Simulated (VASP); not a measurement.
# BeC2 (R-3m) in VASP: relaxation of cell and atoms with PBE

Aim: the relaxation of cell and atoms of BeC2 with PBE.

All numbers are computed with VASP 6.6.1; they aren't measurements. Logs are shortened: lines on timing, memory, paths and dates and some standing lists are left out, and cuts for length are marked.

## 1. The cell of the first run

The structure is trigonal, space group R-3m (No. 166). Conventional cell: a = 3.033 Å, b = 3.033 Å, c = 10.013 Å, α = 90.00°, β = 90.00°, γ = 120.00°. Be (site symmetry -3m) has 6 C at 2.04 Å within 2.7 Å. Within 1.7 Å of C (site symmetry 3m) lie 1 C at 1.26 Å.

## 2. Relaxation of cell and atoms, PBE

The input, INCAR:

```
PREC = Accurate
ENCUT = 600
EDIFF = 1E-7
ISMEAR = 0
SIGMA = 0.02
LREAL = F
LASPH = T
NELM = 80
ALGO = Normal
ISIF = 3
LWAVE = F
LCHARG = F
GGA = PE
IBRION = 2
NSW = 80
EDIFFG = -0.01
```

The input, KPOINTS:

```
regular mesh
0
Gamma
  12 12 12
```

The input, POSCAR:

```
BeC2
1.0
    1.5166967643      0.8756652852      3.3376572097
   -1.5166967643      0.8756652852      3.3376572097
    0.0000000000     -1.7513305703      3.3376572097
Be C
1 2
Direct
    0.0000000000      0.0000000000      0.0000000000
    0.5628041823      0.5628041823      0.5628041823
    0.4371958177      0.4371958177      0.4371958177
```

Potentials or basis: VASP PAW PBE potentials, release 64 (Be, C).

Started as:

```bash
$ cat potpaw_PBE.64/Be/POTCAR potpaw_PBE.64/C/POTCAR > POTCAR
$ mpirun -np 1 vasp_std > vasp.out
```

OUTCAR:

```text
PREC = Accurate
   ENCUT = 600
   EDIFF = 1E-7
   ISMEAR = 0
   LREAL = F
   LASPH = T
   NELM = 80
   ISIF = 3
   GGA = PE
   IBRION = 2
   NSW = 80
   EDIFFG = -0.01

 ion  position               nearest neighbor table
   1  0.000  0.000  0.000-   2 2.04   2 2.04   3 2.04   3 2.04   2 2.04   3 2.04
   2  0.563  0.563  0.563-   3 1.26   1 2.04   1 2.04   1 2.04
   3  0.437  0.437  0.437-   2 1.26   1 2.04   1 2.04   1 2.04

  LATTYP: Found a trigonal (rhomboedric) cell.
 ALAT       =     3.7692326031
 COS(alpha) =     0.6761666011

  Lattice vectors:

 A1 = (   1.5166967643,   0.8756652852,   3.3376572097)
 A2 = (  -1.5166967643,   0.8756652852,   3.3376572097)
 A3 = (   0.0000000000,  -1.7513305703,   3.3376572097)

Analysis of symmetry for initial positions (statically):
=====================================================================
 Subroutine PRICEL returns:
 Original cell was already a primitive cell.

 Routine SETGRP: Setting up the symmetry group for a
 trigonal (rhombohedral) supercell.

 Subroutine GETGRP returns: Found 12 space group operations
 (whereof 12 operations were pure point group operations)
 out of a pool of 12 trial point group operations.

The static configuration has the point symmetry D_3d.

Analysis of symmetry for dynamics (positions and initial velocities):
=====================================================================
 Subroutine PRICEL returns:
 Original cell was already a primitive cell.

 Routine SETGRP: Setting up the symmetry group for a
 trigonal (rhombohedral) supercell.

 Subroutine GETGRP returns: Found 12 space group operations
 (whereof 12 operations were pure point group operations)
 out of a pool of 12 trial point group operations.

The dynamic configuration has the point symmetry D_3d.

 Subroutine INISYM returns: Found 12 space group operations
 (whereof 12 operations are pure point group operations),
 and found     1 'primitive' translations

----------------------------------------------------------------------------------------

                                     Primitive cell

  volume of cell :      26.5968

  direct lattice vectors                    reciprocal lattice vectors
     1.516696764  0.875665285  3.337657210     0.329663788  0.190331477  0.099870452
    -1.516696764  0.875665285  3.337657210    -0.329663788  0.190331477  0.099870452
     0.000000000 -1.751330570  3.337657210     0.000000000 -0.380662953  0.099870452

  length of vectors
     3.769232603  3.769232603  3.769232603     0.393545920  0.393545920  0.393545920

  position of ions in fractional coordinates (direct lattice)
     0.000000000  0.000000000  0.000000000
     0.562804182  0.562804182  0.562804182
     0.437195818  0.437195818  0.437195818

  ion indices of the primitive-cell ions
   primitive index   ion index
                 1           1
                 2           2
                 3           3

----------------------------------------------------------------------------------------

 KPOINTS: regular mesh

Automatic generation of k-mesh.
 Grid dimensions read from file:
 generate k-points for:   12   12   12

 Generating k-lattice:

  Cartesian coordinates                     Fractional coordinates (reciprocal lattice)
     0.027471982  0.015860956  0.008322538     0.083333333  0.000000000 -0.000000000
    -0.027471982  0.015860956  0.008322538     0.000000000  0.083333333 -0.000000000
     0.000000000 -0.031721913  0.008322538    -0.000000000 -0.000000000  0.083333333

  Length of vectors
     0.032795493  0.032795493  0.032795493

  Shift w.r.t. Gamma in fractional coordinates (k-lattice)
     0.000000000  0.000000000  0.000000000

 Subroutine IBZKPT returns following result:
 ===========================================

 Found    189 irreducible k-points:

 Following reciprocal coordinates:
            Coordinates               Weight
  0.000000  0.000000  0.000000      1.000000
  0.083333 -0.000000 -0.000000      6.000000
  0.166667  0.000000  0.000000      6.000000
  0.250000  0.000000  0.000000      6.000000
  0.333333  0.000000  0.000000      6.000000
  0.416667 -0.000000 -0.000000      6.000000
[... 16 lines left out ...]
  0.500000  0.166667  0.000000     12.000000
 -0.416667  0.166667  0.000000     12.000000
 [... further k-points ...]
   k-points           NKPTS =    189   k-points in BZ     NKDIM =    189   number of bands    NBANDS=      9
   number of dos      NEDOS =    301   number of ions     NIONS =      3
   total plane-waves  NPLWV =  27000
   dimension x,y,z NGX =    30 NGY =   30 NGZ =   30
   dimension x,y,z NGXF=    60 NGYF=   60 NGZF=   60
   ions per type =               1   2
   NGX,Y,Z   is equivalent  to a cutoff of  13.23, 13.23, 13.23 a.u.
   NGXF,Y,Z  is equivalent  to a cutoff of  26.46, 26.46, 26.46 a.u.
 SYSTEM =  unknown system
   PREC   = accura    normal or accurate (medium, high low for compatibility)
   ISTART =      0    job   : 0-new  1-cont  2-samecut
   ICHARG =      2    charge: 1-file 2-atom 10-const
   ISPIN  =      1    spin polarized calculation?
   LNONCOLLINEAR =      F non collinear calculations
   LSORBIT =      F    spin-orbit coupling
   LASPH  =      T    aspherical Exc in radial PAW
   ENCUT  =  600.0 eV  44.10 Ry    6.64 a.u.   7.53  7.53  7.53*2*pi/ulx,y,z
   NELM   =     80;   NELMIN=  2; NELMDL= -5     # of ELM steps
   EDIFF  = 0.1E-06   stopping-criterion for ELM
   LREAL  =      F    real-space projection
   EDIFFG = -.1E-01   stopping-criterion for IOM
   NSW    =     80    number of steps for IOM
   IBRION =      2    ionic relax: 0-MD 1-quasi-New 2-CG
   NFREE  =      1    steps in history (QN), initial steepest desc. (CG)
   ISIF   =      3    stress and relaxation
   ISYM   =      2    0-nonsym 1-usesym 2-fastsym
   POTIM  = 0.5000    time-step for ionic-motion
   TEBEG  =    0.0;   TEEND  =   0.0 temperature during run
   PSTRESS=    0.0 pullay stress
   NELECT =      10.0000    total number of electrons
   NUPDOWN=      -1.0000    fix difference up-down
   EMIN   =  10.00;   EMAX   =-10.00  energy-range for DOS
   EFERMI =   0.00;   METHOD = LEGACY
   ISMEAR =     0;   SIGMA  =   0.02  broadening in eV -4-tet -1-fermi 0-gaus
   EFERMI_NEDOS =   21; number of points for ismear=-14 and -15
   IALGO  =     38    algorithm
   IMIX   =      4    mixing-type and parameters
     AMIX     =   0.40;   BMIX     =  1.00
     AMIX_MAG =   1.60;   BMIX_MAG =  1.00
  volume/ion in A,a.u.               =       8.87        59.83
  Fermi-wavevector in a.u.,A,eV,Ry     =   1.181585  2.232871 18.995672  1.396142
  Thomas-Fermi vector in A             =   2.317855
   LORBIT       =      0    0 simple, 1 ext, 2 COOP (PROOUT), +10 PAW based schemes
   GGA     = PE    functional components
   LHFCALC =     F    Hartree Fock is set to
   AEXX    =    0.0000 exact exchange contribution
   IVDW    =     0    specifies the selected vdW correction
   LEPSILON=     F    determine dielectric tensor
   LRPA    =     F    only Hartree local field effects (RPA)
 conjugate gradient relaxation of ions
 non-spin polarized calculation
 Gauss-broadening in eV      SIGMA  =   0.02
  energy-cutoff  :      600.00
  volume of cell :       26.60
 maximum number of plane-waves:       902
   NGX = 15   NGY = 15   NGZ = 15

--------------------------------------- Ionic step        1  -------------------------------------------

 number of electron      10.0000000 magnetization

 Free energy of the ion-electron system (eV)
  ---------------------------------------------------
  ext. energy  EPLUGINS =         0.00000000
  ---------------------------------------------------
  free energy    TOTEN  =       -18.88468748 eV

  energy without entropy =      -18.88468748  energy(sigma->0) =      -18.88468748

------------------------ aborting loop because EDIFF is reached ----------------------------------------

  FORCE on cell =-STRESS in cart. coord.  units (eV):
  Direction    XX          YY          ZZ          XY          YZ          ZX
  --------------------------------------------------------------------------------------
  -------------------------------------------------------------------------------------
  Total       -0.0658717     -0.0658717      0.0503352      0.0000000      0.0000000     -0.0000000
  in kB       -3.9680718     -3.9680718      3.0321638      0.0000000      0.0000000     -0.0000000
  external PRESSURE =      -1.6346599 kB  Pullay stress =       0.0000000 kB
[... 96 lines left out ...]
  energy  without entropy=      -18.8847619682  energy(sigma->0) =      -18.88476197

--------------------------------------- Ionic step        4  -------------------------------------------

 number of electron      10.0000000 magnetization

 Free energy of the ion-electron system (eV)
  ---------------------------------------------------
  ext. energy  EPLUGINS =         0.00000000
  ---------------------------------------------------
  free energy    TOTEN  =       -18.88485992 eV

  energy without entropy =      -18.88485992  energy(sigma->0) =      -18.88485992

 E-fermi :   3.8949     XC(G=0): -10.6796

 val. band max:        3.7698705929   @ k =   0.5000   0.5000   0.4167
 cond. band min:       4.3833115489   @ k =  -0.1667   0.2500   0.1667
 fundamental gap:      0.6134409560
 Fermi energy:         3.8949112455

 k-point     1 :       0.0000    0.0000    0.0000
  band No.  band energies     occupation
      1     -11.1893      2.00000
      2      -2.0683      2.00000
      3      -0.1274      2.00000
      4       3.3754      2.00000
      5       3.3754      2.00000
      6       9.4506      0.00000
      7       9.4506      0.00000
      8      13.5047      0.00000
      9      13.6714      0.00000
[... 265 lines left out ...]
 k-point    24 :      -0.4167    0.1667    0.0000
  band No.  band energies     occupation
      1      -9.3018      2.00000
      2      -2.5459      2.00000
      3      -1.0662      2.00000
      4       0.9971      2.00000
      5       1.9240      2.00000
      6       5.6572      0.00000
      7       6.1754      0.00000
      8      14.1375      0.00000
      9      14.4095      0.00000

 [... further k-points ...]

------------------------ aborting loop because EDIFF is reached ----------------------------------------

  FORCE on cell =-STRESS in cart. coord.  units (eV):
  Direction    XX          YY          ZZ          XY          YZ          ZX
  --------------------------------------------------------------------------------------
  -------------------------------------------------------------------------------------
  Total       -0.0049393     -0.0049393     -0.0220394      0.0000000     -0.0000000      0.0000000
  in kB       -0.2983909     -0.2983909     -1.3314257      0.0000000     -0.0000000      0.0000000
  external PRESSURE =      -0.6427358 kB  Pullay stress =       0.0000000 kB
[... 18 lines left out ...]
  FREE ENERGIE OF THE ION-ELECTRON SYSTEM (eV)
  ---------------------------------------------------
  free  energy   TOTEN  =       -18.8848599201 eV

  energy  without entropy=      -18.8848599201  energy(sigma->0) =      -18.88485992

 reached required accuracy - stopping structural energy minimisation
```

Run time: 5 min. Hardware: 1 thread of AMD EPYC 7R43 (Zen 3), shared host; peak memory 0.17 GiB.

What came out:

- Free energy: -18.8849 eV
- Relaxed volume: 8.84 Å³/atom
- Relaxed cell: a = 3.766 Å, b = 3.766 Å, c = 3.766 Å, α = 47.45°, β = 47.45°, γ = 47.45°
- Space group after relaxing (to 0.1 Å): R-3m (No. 166)
- Energy gained by relaxing: 0.1 meV/atom
- Ionic steps: 4
- Pressure after relaxing: -0.1 GPa
- Band gap on the k mesh: 0.61 eV (least direct gap 2.07 eV)

Stress tensor (GPa, compression positive):
```
-0.03  0.00  0.00
 0.00 -0.03  0.00
 0.00  0.00 -0.13
```

Step by step:
| step | energy change (eV) | largest force (eV/Å) | pressure (GPa) | volume (Å³) |
| --- | --- | --- | --- | --- |
| 1 | 0.0000 | 0.0985 | -0.16 | 26.60 |
| 2 | 0.0030 | 0.6490 | -1.67 | 26.56 |
| 3 | -0.0001 | 0.0047 | -0.37 | 26.59 |
| 4 | -0.0002 | 0.0005 | -0.06 | 26.52 |

Final structure:
```
Be C
1.0
     1.51518    0.87479    3.33482
    -1.51518    0.87479    3.33482
     0.00000   -1.74958    3.33482
Be C
1 2
Direct
  0.00000 0.00000 0.00000
  0.56292 0.56292 0.56292
  0.43708 0.43708 0.43708
```

A k mesh can miss the band edges.
